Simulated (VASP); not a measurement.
# RaS (F-43m) in VASP: notebook

Runs on RaS. Level: PBE. Tasks: single point.

All numbers are computed with VASP 6.6.1; they aren't measurements. Logs are shortened: lines on timing, memory, paths and dates and some standing lists are left out, and cuts for length are marked.

### 1 The cell of the first run

The structure is cubic, space group F-43m (No. 216). The conventional cell has a = 7.241 Å, b = 7.241 Å, c = 7.241 Å, α = 90.00°, β = 90.00°, γ = 90.00°. Within 4.1 Å of Ra (site symmetry -43m) lie 4 S at 3.14 Å. S (site symmetry -43m) has 4 Ra at 3.14 Å within 4.1 Å.

### 2 Single point, PBE

INCAR

```
ALGO = Fast
EDIFF = 1E-6
ENCUT = 520
GGA = PE
ISIF = 2
ISMEAR = 0
LASPH = T
LCHARG = F
LREAL = F
LWAVE = F
NBANDS = 15
NELM = 100
PREC = Accurate
SIGMA = 0.02
```

KPOINTS

```
k-points
0
Gamma
  8 8 8
```

POSCAR

```
RaS
1.0
    0.0000000000      3.6207347893      3.6207347893
    3.6207347893      0.0000000000      3.6207347893
    3.6207347893      3.6207347893      0.0000000000
Ra S
1 1
Direct
    0.0000000000      0.0000000000      0.0000000000
    0.2500000000      0.2500000000      0.2500000000
```

Potentials or basis: VASP PAW PBE potentials, release 64 (Ra_sv, S).

Command:

```
$ cat potpaw_PBE.64/Ra_sv/POTCAR potpaw_PBE.64/S/POTCAR > POTCAR
$ mpirun -np 1 vasp_std > vasp.out
```

OUTCAR:

```text
EDIFF = 1E-6
   ENCUT = 520
   GGA = PE
   ISIF = 2
   ISMEAR = 0
   LASPH = T
   LREAL = F
   NELM = 100
   PREC = Accurate

 ion  position               nearest neighbor table
   1  0.000  0.000  0.000-   2 3.14   2 3.14   2 3.14   2 3.14
   2  0.250  0.250  0.250-   1 3.14   1 3.14   1 3.14   1 3.14

  LATTYP: Found a face centered cubic cell.
 ALAT       =     7.2414695786

  Lattice vectors:

 A1 = (   0.0000000000,   3.6207347893,   3.6207347893)
 A2 = (   3.6207347893,   0.0000000000,   3.6207347893)
 A3 = (   3.6207347893,   3.6207347893,   0.0000000000)

Analysis of symmetry for initial positions (statically):
=====================================================================
 Subroutine PRICEL returns:
 Original cell was already a primitive cell.

 Routine SETGRP: Setting up the symmetry group for a
 face centered cubic supercell.

 Subroutine GETGRP returns: Found 24 space group operations
 (whereof 24 operations were pure point group operations)
 out of a pool of 48 trial point group operations.

The static configuration has the point symmetry T_d .

Analysis of symmetry for dynamics (positions and initial velocities):
=====================================================================
 Subroutine PRICEL returns:
 Original cell was already a primitive cell.

 Routine SETGRP: Setting up the symmetry group for a
 face centered cubic supercell.

 Subroutine GETGRP returns: Found 24 space group operations
 (whereof 24 operations were pure point group operations)
 out of a pool of 48 trial point group operations.

The dynamic configuration has the point symmetry T_d .

 Subroutine INISYM returns: Found 24 space group operations
 (whereof 24 operations are pure point group operations),
 and found     1 'primitive' translations

----------------------------------------------------------------------------------------

                                     Primitive cell

  volume of cell :      94.9336

  direct lattice vectors                    reciprocal lattice vectors
     0.000000000  3.620734789  3.620734789    -0.138093517  0.138093517  0.138093517
     3.620734789  0.000000000  3.620734789     0.138093517 -0.138093517  0.138093517
     3.620734789  3.620734789  0.000000000     0.138093517  0.138093517 -0.138093517

  length of vectors
     5.120492245  5.120492245  5.120492245     0.239184987  0.239184987  0.239184987

  position of ions in fractional coordinates (direct lattice)
     0.000000000  0.000000000  0.000000000
     0.250000000  0.250000000  0.250000000

  ion indices of the primitive-cell ions
   primitive index   ion index
                 1           1
                 2           2

----------------------------------------------------------------------------------------

 KPOINTS: k-points

Automatic generation of k-mesh.
 Grid dimensions read from file:
 generate k-points for:    8    8    8

 Generating k-lattice:

  Cartesian coordinates                     Fractional coordinates (reciprocal lattice)
    -0.017261690  0.017261690  0.017261690     0.125000000  0.000000000  0.000000000
     0.017261690 -0.017261690  0.017261690     0.000000000  0.125000000  0.000000000
     0.017261690  0.017261690 -0.017261690     0.000000000  0.000000000  0.125000000

  Length of vectors
     0.029898123  0.029898123  0.029898123

  Shift w.r.t. Gamma in fractional coordinates (k-lattice)
     0.000000000  0.000000000  0.000000000

 Subroutine IBZKPT returns following result:
 ===========================================

 Found     29 irreducible k-points:

 Following reciprocal coordinates:
            Coordinates               Weight
  0.000000  0.000000  0.000000      1.000000
  0.125000  0.000000  0.000000      8.000000
  0.250000  0.000000  0.000000      8.000000
  0.375000  0.000000  0.000000      8.000000
  0.500000  0.000000  0.000000      4.000000
  0.125000  0.125000  0.000000      6.000000
[... 16 lines left out ...]
  0.500000  0.250000  0.125000     48.000000
 -0.375000  0.250000  0.125000     24.000000
 [... further k-points ...]
   k-points           NKPTS =     29   k-points in BZ     NKDIM =     29   number of bands    NBANDS=     15
   number of dos      NEDOS =    301   number of ions     NIONS =      2
   total plane-waves  NPLWV =  64000
   dimension x,y,z NGX =    40 NGY =   40 NGZ =   40
   dimension x,y,z NGXF=    80 NGYF=   80 NGZF=   80
   ions per type =               1   1
   NGX,Y,Z   is equivalent  to a cutoff of  12.99, 12.99, 12.99 a.u.
   NGXF,Y,Z  is equivalent  to a cutoff of  25.97, 25.97, 25.97 a.u.
 SYSTEM =  unknown system
   PREC   = accura    normal or accurate (medium, high low for compatibility)
   ISTART =      0    job   : 0-new  1-cont  2-samecut
   ICHARG =      2    charge: 1-file 2-atom 10-const
   ISPIN  =      1    spin polarized calculation?
   LNONCOLLINEAR =      F non collinear calculations
   LSORBIT =      F    spin-orbit coupling
   LASPH  =      T    aspherical Exc in radial PAW
   ENCUT  =  520.0 eV  38.22 Ry    6.18 a.u.   9.52  9.52  9.52*2*pi/ulx,y,z
   NELM   =    100;   NELMIN=  2; NELMDL= -5     # of ELM steps
   EDIFF  = 0.1E-05   stopping-criterion for ELM
   LREAL  =      F    real-space projection
   EDIFFG = 0.1E-04   stopping-criterion for IOM
   NSW    =      0    number of steps for IOM
   IBRION =     -1    ionic relax: 0-MD 1-quasi-New 2-CG
   NFREE  =      0    steps in history (QN), initial steepest desc. (CG)
   ISIF   =      2    stress and relaxation
   ISYM   =      2    0-nonsym 1-usesym 2-fastsym
   POTIM  = 0.5000    time-step for ionic-motion
   TEBEG  =    0.0;   TEEND  =   0.0 temperature during run
   PSTRESS=    0.0 pullay stress
   NELECT =      16.0000    total number of electrons
   NUPDOWN=      -1.0000    fix difference up-down
   EMIN   =  10.00;   EMAX   =-10.00  energy-range for DOS
   EFERMI =   0.00;   METHOD = LEGACY
   ISMEAR =     0;   SIGMA  =   0.02  broadening in eV -4-tet -1-fermi 0-gaus
   EFERMI_NEDOS =   21; number of points for ismear=-14 and -15
   IALGO  =     68    algorithm
   IMIX   =      4    mixing-type and parameters
     AMIX     =   0.40;   BMIX     =  1.00
     AMIX_MAG =   1.60;   BMIX_MAG =  1.00
  volume/ion in A,a.u.               =      47.47       320.32
  Fermi-wavevector in a.u.,A,eV,Ry     =   0.904291  1.708862 11.126053  0.817742
  Thomas-Fermi vector in A             =   2.027720
   LORBIT       =      0    0 simple, 1 ext, 2 COOP (PROOUT), +10 PAW based schemes
   GGA     = PE    functional components
   LHFCALC =     F    Hartree Fock is set to
   AEXX    =    0.0000 exact exchange contribution
   IVDW    =     0    specifies the selected vdW correction
   LEPSILON=     F    determine dielectric tensor
   LRPA    =     F    only Hartree local field effects (RPA)
 non-spin polarized calculation
 RMM-DIIS sequential band-by-band and
 Gauss-broadening in eV      SIGMA  =   0.02
  energy-cutoff  :      520.00
  volume of cell :       94.93
 maximum number of plane-waves:      2637
 NGX is ok and might be reduce to    40
   NGX = 19   NGY = 19   NGZ = 19

 number of electron      16.0000001 magnetization

 Free energy of the ion-electron system (eV)
  ---------------------------------------------------
  ext. energy  EPLUGINS =         0.00000000
  ---------------------------------------------------
  free energy    TOTEN  =        -8.93210091 eV

  energy without entropy =       -8.93210091  energy(sigma->0) =       -8.93210091

 E-fermi :   0.7152     XC(G=0):  -7.1815

 val. band max:        0.6079109698   @ k =   0.5000   0.5000   0.0000
 cond. band min:       2.7736036846   @ k =   0.0000   0.0000   0.0000
 fundamental gap:      2.1656927148
 Fermi energy:         0.7152248586

 k-point     1 :       0.0000    0.0000    0.0000
  band No.  band energies     occupation
      1     -27.5209      2.00000
      2      -9.3814      2.00000
      3      -9.2637      2.00000
      4      -9.2637      2.00000
      5      -9.2637      2.00000
      6      -0.0901      2.00000
      7      -0.0901      2.00000
      8      -0.0901      2.00000
      9       2.7736      0.00000
     10       5.9511      0.00000
     11       5.9511      0.00000
     12       7.3029      0.00000
     13       7.3029      0.00000
     14       7.3029      0.00000
     15      10.2996      0.00000

 k-point     2 :       0.1250    0.0000    0.0000
  band No.  band energies     occupation
      1     -27.5197      2.00000
      2      -9.7488      2.00000
      3      -9.2714      2.00000
      4      -9.2714      2.00000
      5      -8.8920      2.00000
      6      -0.1528      2.00000
      7      -0.0489      2.00000
      8      -0.0489      2.00000
      9       3.1310      0.00000
     10       5.7613      0.00000
     11       5.7613      0.00000
     12       7.1171      0.00000
     13       7.7072      0.00000
     14       7.7072      0.00000
     15       9.3141      0.00000

 k-point     3 :       0.2500    0.0000    0.0000
  band No.  band energies     occupation
      1     -27.5168      2.00000
      2     -10.0971      2.00000
      3      -9.2898      2.00000
      4      -9.2898      2.00000
      5      -8.5382      2.00000
      6      -0.1929      2.00000
      7       0.0472      2.00000
      8       0.0472      2.00000
      9       3.9109      0.00000
     10       5.6112      0.00000
     11       5.6112      0.00000
     12       6.7970      0.00000
     13       7.9349      0.00000
     14       8.1710      0.00000
     15       8.1711      0.00000
[... 343 lines left out ...]
 k-point    23 :       0.5000    0.2500    0.1250
  band No.  band energies     occupation
      1     -27.5124      2.00000
      2     -10.3914      2.00000
      3      -9.4046      2.00000
      4      -9.3343      2.00000
      5      -8.1316      2.00000
      6      -0.2385      2.00000
      7       0.2178      2.00000
      8       0.3307      2.00000
      9       4.5128      0.00000
     10       5.1003      0.00000
     11       6.1572      0.00000
     12       6.5281      0.00000
     13       7.7330      0.00000
     14       8.2536      0.00000
     15       8.5276      0.00000

 k-point    24 :      -0.3750    0.2500    0.1250
  band No.  band energies     occupation
      1     -27.5115      2.00000
      2     -10.4438      2.00000
      3      -9.4220      2.00000
      4      -9.3443      2.00000
      5      -8.0637      2.00000
      6      -0.1477      2.00000
      7       0.1961      2.00000
      8       0.3774      2.00000
      9       4.4242      0.00000
     10       5.2080      0.00000
     11       6.0894      0.00000
     12       6.5659      0.00000
     13       7.6089      0.00000
     14       8.2650      0.00000
     15       9.0257      0.00000

 [... further k-points ...]
[... 5 lines left out ...]
  --------------------------------------------------------------------------------------
  -------------------------------------------------------------------------------------
  Total       -0.0114824     -0.0114824     -0.0114824     -0.0000000      0.0000000      0.0000000
  in kB       -0.1937868     -0.1937868     -0.1937868     -0.0000000      0.0000000      0.0000000
  external PRESSURE =      -0.1937868 kB  Pullay stress =       0.0000000 kB

 VOLUME and BASIS-vectors are now :
 -----------------------------------------------------------------------------
  energy-cutoff  :      520.00
  volume of cell :       94.93
      direct lattice vectors                 reciprocal lattice vectors
     0.000000000  3.620734789  3.620734789    -0.138093517  0.138093517  0.138093517
     3.620734789  0.000000000  3.620734789     0.138093517 -0.138093517  0.138093517
     3.620734789  3.620734789  0.000000000     0.138093517  0.138093517 -0.138093517

 POSITION                                       TOTAL-FORCE (eV/Angst)
 -----------------------------------------------------------------------------------
      0.00000      0.00000      0.00000         0.000000      0.000000      0.000000
      1.81037      1.81037      1.81037        -0.000000     -0.000000     -0.000000
 -----------------------------------------------------------------------------------
    total drift:                                0.000000      0.000000      0.000000

  FREE ENERGIE OF THE ION-ELECTRON SYSTEM (eV)
  ---------------------------------------------------
  free  energy   TOTEN  =        -8.9321009051 eV

  energy  without entropy=       -8.9321009051  energy(sigma->0) =       -8.93210091
```

Run time: 30 s. Hardware: 1 thread of AMD EPYC 9R45 (Zen 5), shared host; peak memory 0.24 GiB.

Results:

```
Free energy            : -8.9321 eV
Pressure               : 0.0 GPa
Band gap on the k mesh : 2.17 eV (least direct gap 2.86 eV)
```

Levels at points of the mesh, in eV from the valence-band top:
| k point | band 5 | band 6 | band 7 | band 8 | band 9 | band 10 | band 11 | band 12 |
| --- | --- | --- | --- | --- | --- | --- | --- | --- |
| (0.00, 0.00, 0.00) | -9.87 | -0.70 | -0.70 | -0.70 | 2.17 | 5.34 | 5.34 | 6.70 |
| (0.50, 0.00, 0.00) | -8.84 | -0.65 | -0.43 | -0.43 | 4.22 | 4.91 | 5.36 | 5.36 |
| (0.50, 0.50, 0.00) | -8.59 | -1.19 | 0.00 | 0.00 | 3.53 | 4.41 | 6.60 | 6.60 |

Caveat: spin-orbit coupling is left out, which moves the levels of the heavy elements. A k mesh can miss the band edges.

(Continued in part 2 of 2.)
